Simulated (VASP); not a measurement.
Mg2CdO3, 6 atoms in the cell. Symmetry: P6/mmm, No. 191, hexagonal system. The conventional cell has a = 4.558 Å, b = 4.558 Å, c = 4.862 Å, α = 90.00°, β = 90.00°, γ = 120.00°. Mg (site symmetry -6m2) has 3 Mg at 2.63 Å and 6 O at 2.76 Å and 6 Cd at 3.58 Å within 3.6 Å. Cd (site symmetry 6/mmm) has 6 O at 2.28 Å within 3.0 Å. Within 3.0 Å of O (site symmetry mmm) lie 4 O at 2.28 Å and 2 Cd at 2.28 Å and 4 Mg at 2.76 Å. The cell was generated, and may not be a known phase.

* Program: VASP 6.6.1
* Task: relaxation of cell and atoms
* Functional: PBE
* Potentials or basis: VASP PAW PBE potentials, release 64 (Mg, Cd, O)
* Cutoff: 600 eV
* k mesh: 3 × 3 × 3
* Occupations: gaussian, width 0.15 eV
* Spin: no spin polarisation
* Dipole correction: no
* Further INCAR settings: ALGO = Normal; EDIFF = 1e-07; IBRION = 2; EDIFFG = -0.08; NSW = 36; ISIF = 3

Potentials or basis: VASP PAW PBE potentials, release 64 (Mg, Cd, O).

Run with:

```bash
$ cat potpaw_PBE.64/Mg/POTCAR potpaw_PBE.64/Cd/POTCAR potpaw_PBE.64/O/POTCAR > POTCAR
$ mpirun -np 1 vasp_std > vasp.out
```

Hardware: 1 thread of Intel Xeon 8481C (shared host).

Q: How long does it take, and how much memory?

A: It took 3.1 min on 1 thread of Intel Xeon 8481C (shared host), peak memory 0.23 GiB. Counts: scf iterations 131, k points 6, ion steps 12.
